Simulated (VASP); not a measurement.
Here is a VASP 6.6.1 calculation.

File INCAR:

```
SYSTEM = Zr
PREC     = Accurate       ! precision mode
ENCUT    = 520            ! plane-wave cutoff, eV
EDIFF    = 1E-6           ! SCF threshold, eV
ISMEAR   = 0              ! smearing method
SIGMA    = 0.1            ! smearing width, eV
LREAL    = .False.        ! projectors in reciprocal space
LASPH    = .True.         ! aspherical terms in the spheres
NELM     = 60             ! most SCF steps
ALGO     = Fast           ! electronic algorithm
ISIF     = 2              ! what is computed and relaxed
LWAVE    = .False.        ! write WAVECAR
LCHARG   = .False.        ! write CHGCAR
GGA      = PS             ! functional
NBANDS   = 12             ! bands
```

File KPOINTS:

```
Automatic mesh
0
Gamma
  14 14 14
  0 0 0
```

The input POSCAR:

```
Zr
1.0
   -1.8987443000      1.8987443000      1.8715943000
    1.8987443000     -1.8987443000      1.8715943000
    1.8987443000      1.8987443000     -1.8715943000
Zr
1
Direct
    0.0000000000      0.0000000000      0.0000000000
```

Potentials or basis: VASP PAW PBE potentials, release 64 (Zr_sv).

The run is started by

```bash
$ cat potpaw_PBE.64/Zr_sv/POTCAR > POTCAR
$ mpirun -np 1 vasp_std > vasp.out
```

Q: Estimate the band gap on the k mesh.

A: Zero (band 6 reaches 8.06 eV, above the bottom of band 7 at 6.52 eV).

Q: Estimate the pressure.

A: -14.1 GPa.

Stress tensor (GPa, compression positive):
```
-14.03   0.00   0.00
  0.00 -14.03   0.00
  0.00   0.00 -14.24
```

Caveat: the cell differs from its parent crystal (strained); the PAW data sets were made with another functional, which shifts forces and pressure a little.

The PBEsol single point behind this took 45 s on one MPI rank of Intel Xeon 6975P-C. The host was shared with other jobs.
